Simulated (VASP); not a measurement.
# TaN (Fm-3m) in VASP: single point with LDA

Aim: the single point of TaN with LDA.

Everything below comes from runs of VASP 6.6.1. Logs are shortened: lines on timing, memory, paths and dates and some standing lists are left out, and cuts for length are marked.

### Step 1. The cell of the first run

Symmetry: Fm-3m, No. 225, cubic system. The conventional cell has a = 4.350 Å, b = 4.350 Å, c = 4.350 Å, α = 90.00°, β = 90.00°, γ = 90.00°. Within 2.9 Å of Ta (site symmetry m-3m) lie 6 N at 2.17 Å. N (site symmetry m-3m) has 6 Ta at 2.17 Å within 2.9 Å.

### Step 2. Single point, LDA

INCAR

```
SYSTEM = TaN
  ALGO = Normal
  EDIFF = 1E-6
  ENCUT = 700
  GGA = CA
  GGA_COMPAT = .FALSE.
  ISIF = 2
  ISMEAR = 0
  LASPH = .TRUE.
  LCHARG = .TRUE.
  LELF = .TRUE.
  LREAL = .FALSE.
  LVHAR = .TRUE.
  LWAVE = .FALSE.
  NBANDS = 16
  NELM = 120
  PREC = Accurate
  SIGMA = 0.1
```

KPOINTS

```
k-points
0
G
  8 8 8
  0 0 0
```

POSCAR

```
TaN
1.0
    0.0000000000      2.1747615137      2.1747615137
    2.1747615137      0.0000000000      2.1747615137
    2.1747615137      2.1747615137      0.0000000000
Ta N
1 1
Direct
    0.0000000000      0.0000000000      0.0000000000
    0.5000000000      0.5000000000      0.5000000000
```

Potentials or basis: VASP PAW LDA potentials, release 64 (Ta_sv_GW, N).

Launch:

```console
cat potpaw_LDA.64/Ta_sv_GW/POTCAR potpaw_LDA.64/N/POTCAR > POTCAR
mpirun -np 1 vasp_std > vasp.out
```

OUTCAR:

```text
SYSTEM = TaN
   EDIFF = 1E-6
   ENCUT = 700
   GGA = CA
   ISIF = 2
   ISMEAR = 0
   LASPH = .TRUE.
   LREAL = .FALSE.
   NELM = 120
   PREC = Accurate

 ion  position               nearest neighbor table
   1  0.000  0.000  0.000-   2 2.17   2 2.17   2 2.17   2 2.17   2 2.17   2 2.17
   2  0.500  0.500  0.500-   1 2.17   1 2.17   1 2.17   1 2.17   1 2.17   1 2.17

  LATTYP: Found a face centered cubic cell.
 ALAT       =     4.3495230274

  Lattice vectors:

 A1 = (   0.0000000000,   2.1747615137,   2.1747615137)
 A2 = (   2.1747615137,   0.0000000000,   2.1747615137)
 A3 = (   2.1747615137,   2.1747615137,   0.0000000000)

Analysis of symmetry for initial positions (statically):
=====================================================================
 Subroutine PRICEL returns:
 Original cell was already a primitive cell.

 Routine SETGRP: Setting up the symmetry group for a
 face centered cubic supercell.

 Subroutine GETGRP returns: Found 48 space group operations
 (whereof 48 operations were pure point group operations)
 out of a pool of 48 trial point group operations.

The static configuration has the point symmetry O_h .

Analysis of symmetry for dynamics (positions and initial velocities):
=====================================================================
 Subroutine PRICEL returns:
 Original cell was already a primitive cell.

 Routine SETGRP: Setting up the symmetry group for a
 face centered cubic supercell.

 Subroutine GETGRP returns: Found 48 space group operations
 (whereof 48 operations were pure point group operations)
 out of a pool of 48 trial point group operations.

The dynamic configuration has the point symmetry O_h .

 Subroutine INISYM returns: Found 48 space group operations
 (whereof 48 operations are pure point group operations),
 and found     1 'primitive' translations

----------------------------------------------------------------------------------------

                                     Primitive cell

  volume of cell :      20.5715

  direct lattice vectors                    reciprocal lattice vectors
     0.000000000  2.174761514  2.174761514    -0.229910267  0.229910267  0.229910267
     2.174761514  0.000000000  2.174761514     0.229910267 -0.229910267  0.229910267
     2.174761514  2.174761514  0.000000000     0.229910267  0.229910267 -0.229910267

  length of vectors
     3.075577228  3.075577228  3.075577228     0.398216263  0.398216263  0.398216263

  position of ions in fractional coordinates (direct lattice)
     0.000000000  0.000000000  0.000000000
     0.500000000  0.500000000  0.500000000

  ion indices of the primitive-cell ions
   primitive index   ion index
                 1           1
                 2           2

----------------------------------------------------------------------------------------

 KPOINTS: k-points

Automatic generation of k-mesh.
 Grid dimensions read from file:
 generate k-points for:    8    8    8

 Generating k-lattice:

  Cartesian coordinates                     Fractional coordinates (reciprocal lattice)
    -0.028738783  0.028738783  0.028738783     0.125000000  0.000000000  0.000000000
     0.028738783 -0.028738783  0.028738783     0.000000000  0.125000000  0.000000000
     0.028738783  0.028738783 -0.028738783     0.000000000  0.000000000  0.125000000

  Length of vectors
     0.049777033  0.049777033  0.049777033

  Shift w.r.t. Gamma in fractional coordinates (k-lattice)
     0.000000000  0.000000000  0.000000000

 Subroutine IBZKPT returns following result:
 ===========================================

 Found     29 irreducible k-points:

 Following reciprocal coordinates:
            Coordinates               Weight
  0.000000  0.000000  0.000000      1.000000
  0.125000  0.000000  0.000000      8.000000
  0.250000  0.000000  0.000000      8.000000
  0.375000  0.000000  0.000000      8.000000
  0.500000  0.000000  0.000000      4.000000
  0.125000  0.125000  0.000000      6.000000
[... 16 lines left out ...]
  0.500000  0.250000  0.125000     48.000000
 -0.375000  0.250000  0.125000     24.000000
 [... further k-points ...]
   k-points           NKPTS =     29   k-points in BZ     NKDIM =     29   number of bands    NBANDS=     16
   number of dos      NEDOS =    301   number of ions     NIONS =      2
   total plane-waves  NPLWV =  21952
   dimension x,y,z NGX =    28 NGY =   28 NGZ =   28
   dimension x,y,z NGXF=    56 NGYF=   56 NGZF=   56
   ions per type =               1   1
   NGX,Y,Z   is equivalent  to a cutoff of  15.14, 15.14, 15.14 a.u.
   NGXF,Y,Z  is equivalent  to a cutoff of  30.27, 30.27, 30.27 a.u.
 SYSTEM =  TaN
   PREC   = accura    normal or accurate (medium, high low for compatibility)
   ISTART =      0    job   : 0-new  1-cont  2-samecut
   ICHARG =      2    charge: 1-file 2-atom 10-const
   ISPIN  =      1    spin polarized calculation?
   LNONCOLLINEAR =      F non collinear calculations
   LSORBIT =      F    spin-orbit coupling
   LASPH  =      T    aspherical Exc in radial PAW
   ENCUT  =  700.0 eV  51.45 Ry    7.17 a.u.   6.63  6.63  6.63*2*pi/ulx,y,z
   NELM   =    120;   NELMIN=  2; NELMDL= -5     # of ELM steps
   EDIFF  = 0.1E-05   stopping-criterion for ELM
   LREAL  =      F    real-space projection
   EDIFFG = 0.1E-04   stopping-criterion for IOM
   NSW    =      0    number of steps for IOM
   IBRION =     -1    ionic relax: 0-MD 1-quasi-New 2-CG
   NFREE  =      0    steps in history (QN), initial steepest desc. (CG)
   ISIF   =      2    stress and relaxation
   ISYM   =      2    0-nonsym 1-usesym 2-fastsym
   POTIM  = 0.5000    time-step for ionic-motion
   TEBEG  =    0.0;   TEEND  =   0.0 temperature during run
   PSTRESS=    0.0 pullay stress
   NELECT =      18.0000    total number of electrons
   NUPDOWN=      -1.0000    fix difference up-down
   EMIN   =  10.00;   EMAX   =-10.00  energy-range for DOS
   EFERMI =   0.00;   METHOD = LEGACY
   ISMEAR =     0;   SIGMA  =   0.10  broadening in eV -4-tet -1-fermi 0-gaus
   EFERMI_NEDOS =   21; number of points for ismear=-14 and -15
   IALGO  =     38    algorithm
   IMIX   =      4    mixing-type and parameters
     AMIX     =   0.40;   BMIX     =  1.00
     AMIX_MAG =   1.60;   BMIX_MAG =  1.00
  volume/ion in A,a.u.               =      10.29        69.41
  Fermi-wavevector in a.u.,A,eV,Ry     =   1.565828  2.958986 33.358996  2.451817
  Thomas-Fermi vector in A             =   2.668246
   LORBIT       =      0    0 simple, 1 ext, 2 COOP (PROOUT), +10 PAW based schemes
   GGA     = CA    functional components
   LHFCALC =     F    Hartree Fock is set to
   AEXX    =    0.0000 exact exchange contribution
   IVDW    =     0    specifies the selected vdW correction
   LEPSILON=     F    determine dielectric tensor
   LRPA    =     F    only Hartree local field effects (RPA)
 non-spin polarized calculation
 Gauss-broadening in eV      SIGMA  =   0.10
  energy-cutoff  :      700.00
  volume of cell :       20.57
 maximum number of plane-waves:       893
   NGX = 13   NGY = 13   NGZ = 13

 number of electron      17.9999999 magnetization

 Free energy of the ion-electron system (eV)
  ---------------------------------------------------
  ext. energy  EPLUGINS =         0.00000000
  ---------------------------------------------------
  free energy    TOTEN  =       -26.64747316 eV

  energy without entropy =      -26.64439556  energy(sigma->0) =      -26.64593436

 E-fermi :  14.0550     XC(G=0): -14.2541

 val. band max:       14.0247303234   @ k =   0.0000   0.0000   0.0000
 cond. band min:      14.2299539728   @ k =  -0.3750   0.2500   0.1250
 fundamental gap:      0.2052236495
 Fermi energy:        14.0549756203

 k-point     1 :       0.0000    0.0000    0.0000
  band No.  band energies     occupation
      1     -55.0545      2.00000
      2     -21.4663      2.00000
      3     -21.4663      2.00000
      4     -21.4663      2.00000
      5      -4.8492      2.00000
      6      10.1506      2.00000
[... 8 lines left out ...]
     15      23.2640      0.00000
     16      38.9089      0.00000

 k-point     2 :       0.1250    0.0000    0.0000
  band No.  band energies     occupation
      1     -55.0445      2.00000
      2     -21.6221      2.00000
      3     -21.4802      2.00000
      4     -21.4802      2.00000
      5      -4.4490      2.00000
      6       8.5765      2.00000
[... 8 lines left out ...]
     15      24.4121      0.00000
     16      34.9467      0.00000

 k-point     3 :       0.2500    0.0000    0.0000
  band No.  band energies     occupation
      1     -55.0204      2.00000
      2     -21.9807      2.00000
      3     -21.5135      2.00000
      4     -21.5135      2.00000
      5      -3.4161      2.00000
      6       6.2439      2.00000
[... 8 lines left out ...]
     15      26.5158      0.00000
     16      31.6325      0.00000

 k-point     4 :       0.3750    0.0000    0.0000
  band No.  band energies     occupation
      1     -54.9961      2.00000
      2     -22.3181      2.00000
      3     -21.5463      2.00000
      4     -21.5463      2.00000
      5      -2.1869      2.00000
      6       4.2835      2.00000
[... 8 lines left out ...]
     15      26.1562      0.00000
     16      28.1379      0.00000
[... 324 lines left out ...]
 k-point    22 :       0.3750    0.2500    0.1250
  band No.  band energies     occupation
      1     -55.0023      2.00000
      2     -22.0469      2.00000
      3     -21.6944      2.00000
      4     -21.5665      2.00000
      5      -3.0551      2.00000
      6       5.4151      2.00000
[... 8 lines left out ...]
     15      27.2744      0.00000
     16      27.9813      0.00000

 k-point    23 :       0.5000    0.2500    0.1250
  band No.  band energies     occupation
      1     -54.9829      2.00000
      2     -22.2239      2.00000
      3     -21.7871      2.00000
      4     -21.6155      2.00000
      5      -2.4765      2.00000
      6       4.9023      2.00000
[... 8 lines left out ...]
     15      25.0519      0.00000
     16      27.4990      0.00000

 k-point    24 :      -0.3750    0.2500    0.1250
  band No.  band energies     occupation
      1     -54.9748      2.00000
      2     -22.2999      2.00000
      3     -21.8116      2.00000
      4     -21.6450      2.00000
      5      -2.2363      2.00000
      6       4.6786      2.00000
[... 8 lines left out ...]
     15      24.6317      0.00000
     16      27.4214      0.00000

 [... further k-points ...]

------------------------ aborting loop because EDIFF is reached ----------------------------------------

  FORCE on cell =-STRESS in cart. coord.  units (eV):
  Direction    XX          YY          ZZ          XY          YZ          ZX
  --------------------------------------------------------------------------------------
  -------------------------------------------------------------------------------------
  Total        0.1257313      0.1257313      0.1257313      0.0000000     -0.0000000      0.0000000
  in kB        9.7924011      9.7924011      9.7924011      0.0000000     -0.0000000      0.0000000
  external PRESSURE =       9.7924011 kB  Pullay stress =       0.0000000 kB

 VOLUME and BASIS-vectors are now :
 -----------------------------------------------------------------------------
  energy-cutoff  :      700.00
  volume of cell :       20.57
      direct lattice vectors                 reciprocal lattice vectors
     0.000000000  2.174761514  2.174761514    -0.229910267  0.229910267  0.229910267
     2.174761514  0.000000000  2.174761514     0.229910267 -0.229910267  0.229910267
     2.174761514  2.174761514  0.000000000     0.229910267  0.229910267 -0.229910267

 POSITION                                       TOTAL-FORCE (eV/Angst)
 -----------------------------------------------------------------------------------
      0.00000      0.00000      0.00000         0.000000     -0.000000      0.000000
      2.17476      2.17476      2.17476        -0.000000      0.000000      0.000000
 -----------------------------------------------------------------------------------
    total drift:                                0.000000      0.000000      0.000000

  FREE ENERGIE OF THE ION-ELECTRON SYSTEM (eV)
  ---------------------------------------------------
  free  energy   TOTEN  =       -26.6474731634 eV

  energy  without entropy=      -26.6443955607  energy(sigma->0) =      -26.64593436
```

Wall time 9.6 s (1 thread of Intel Xeon 6975P-C (Granite Rapids), shared host); peak memory 0.15 GiB.

Results:

```yaml
Free_energy: -26.6475 eV
Pressure: 1.0 GPa
Band_gap_on_the_k_mesh: zero (bands 9 and 10 overlap by 4.21 eV)
```

Levels at points of the mesh, in eV from the Fermi level:
| k point | band 7 | band 8 | band 9 | band 10 | band 11 | band 12 |
| --- | --- | --- | --- | --- | --- | --- |
| (0.00, 0.00, 0.00) | -3.90 | -3.90 | -2.27 | -2.27 | -2.27 | -0.03 |
| (0.50, 0.00, 0.00) | -7.85 | -7.85 | 1.94 | 1.94 | 2.05 | 3.98 |
| (0.50, 0.50, 0.00) | -5.74 | -4.68 | -4.68 | 2.13 | 3.69 | 3.69 |

Caveat: spin-orbit coupling is left out, which moves the levels of the heavy elements.

The gap in the log of VASP goes by the Fermi energy; the results here count the filled bands.